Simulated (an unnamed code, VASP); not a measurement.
# Two plane-wave programs on PbSe

```
Pb Se
1.0
     0.00000    3.06969    3.06969
     3.06969    0.00000    3.06969
     3.06969    3.06969    0.00000
Pb Se
1 1
Direct
  0.00000 0.00000 0.00000
  0.50000 0.50000 0.50000
```

Alike in both runs: task single point; functional PBEsol; k mesh 6 × 6 × 6; no spin polarisation.

|  | VASP | unnamed code |
| --- | --- | --- |
| version | VASP 6.6.1 | unnamed code |
| potentials or method | VASP PAW PBE potentials, release 64 (Pb_d, Se) | plane waves |
| plane-wave cutoff (eV) | 520 | 750 |
| occupations | gaussian, width 0.01 eV | fixed |
| valence electrons in the cell | 20 | 30 |

```tsv
	VASP	unnamed code	unnamed code less VASP
gap on the k mesh at the Fermi level (eV)	0.23	0.23	-0.003
pressure (GPa)	-1.0	-1.0	+0.01
```

VASP's potentials were made for PBE, not for PBEsol. VASP's potentials hold 20 valence electrons a cell and the unnamed code's 30, so a difference there can come from the potentials and not from the codes.

Spin-orbit coupling is off throughout.

Run times:

- unnamed code: 1.6 s of wall time on 4 threads of an Arm Neoverse N1, started by `dft run input.yaml --threads 4 --pin off --max-ram 3686MiB --backend cpu --events-out ev --progress --plain --runs-dir out`.

Each time is that of a single run on a host shared with other jobs, which can slow it. A time includes anything else that the run computed. The unnamed code was a development build. These times show the scale of the cost.
